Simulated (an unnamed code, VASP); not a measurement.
## CdF2 in VASP and in the unnamed code

File POSCAR:

```
CdF2
1.0
    0.0000000000      2.6941776810      2.6941776810
    2.6941776810      0.0000000000      2.6941776810
    2.6941776810      2.6941776810      0.0000000000
Cd F
1 2
Direct
    0.0000000000      0.0000000000      0.0000000000
    0.2500000000      0.2500000000      0.2500000000
    0.7500000000      0.7500000000      0.7500000000
```

The input INCAR.step1:

```
PREC     = Accurate       # precision mode
ENCUT    = 660            # plane-wave cutoff, eV
ISMEAR   = 0              # smearing method
SIGMA    = 0.01           # smearing width, eV
LREAL    = False          # projectors in reciprocal space
LASPH    = True           # aspherical terms in the spheres
NELM     = 120            # most SCF steps
NBANDS   = 20             # bands
GGA      = PE             # functional
ALGO     = Normal         # electronic algorithm
EDIFF    = 1E-5           # SCF threshold, eV
LWAVE    = True           # write WAVECAR
LCHARG   = False          # write CHGCAR
GGA_COMPAT= False
```

The input INCAR.step2:

```
PREC     = Accurate       # precision mode
ENCUT    = 660            # plane-wave cutoff, eV
EDIFF    = 1E-6           # SCF threshold, eV
ISMEAR   = 0              # smearing method
SIGMA    = 0.01           # smearing width, eV
LREAL    = False          # projectors in reciprocal space
LASPH    = True           # aspherical terms in the spheres
NELM     = 120            # most SCF steps
ALGO     = Normal         # electronic algorithm
ISIF     = 2              # what is computed and relaxed
LWAVE    = False          # write WAVECAR
LCHARG   = False          # write CHGCAR
METAGGA  = R2SCAN         # meta-GGA
LMIXTAU  = True         
NBANDS   = 20             # bands
ISTART   = 1            
GGA_COMPAT= False
```

KPOINTS

```
Automatic mesh
0
Gamma
  6 6 6
```

Input for the unnamed code:

```yaml
crystal:
  lattice:
    - [0.0, 2.694177681, 2.694177681]
    - [2.694177681, 0.0, 2.694177681]
    - [2.694177681, 2.694177681, 0.0]
  atoms:
    - { symbol: Cd, position: [0.0, 0.0, 0.0] }
    - { symbol: F, position: [0.25, 0.25, 0.25] }
    - { symbol: F, position: [0.75, 0.75, 0.75] }
kpoints:
  mp_grid: { grid: [6, 6, 6] }
hamiltonian:
  xc: r2scan
scf:
  occupations: { method: fixed }
  n_extra_bands: 4
output:
  forces: true
  stress: true
  eigenvalues: true
```

Alike in both runs: task single point; functional r2SCAN; k mesh 6 × 6 × 6; no spin polarisation.

|  | VASP | unnamed code |
| --- | --- | --- |
| version | VASP 6.6.1 | unnamed code |
| potentials or method | VASP PAW PBE potentials, release 64 (Cd, F) | plane waves, PAW |
| plane-wave cutoff (eV) | 660 | 500 |
| occupations | gaussian, width 0.01 eV | fixed |
| valence electrons in the cell | 26 | 34 |

The unnamed code gave:

```
gap on the k mesh at the Fermi level (eV) : 3.81
pressure (GPa)                            : 0.0
```

Question: What did VASP give for the same quantities?

Answer: gap on the k mesh at the Fermi level (eV): 3.77; pressure (GPa): 0.7.

VASP's potentials were made for PBE, not for r2SCAN. VASP's potentials hold 26 valence electrons a cell and the unnamed code's 34, so a difference there can come from the potentials and not from the codes.

How long it took:

|  | VASP | unnamed code |
| --- | --- | --- |
| wall time | not given | 1.5 s |
| run on | 1 core | 4 threads |
| processor | Intel Xeon 8259CL | Arm Neoverse N1 |
| launch command | `mpirun -np 1 vasp_std > vasp.out` | `dft run input.yaml --threads 4 --pin off --max-ram 3686MiB --backend cpu --events-out ev --progress --plain --runs-dir out` |

Each time is that of a single run on a shared host, so it is rough. A time includes anything else that the run computed. The unnamed code was a development build.
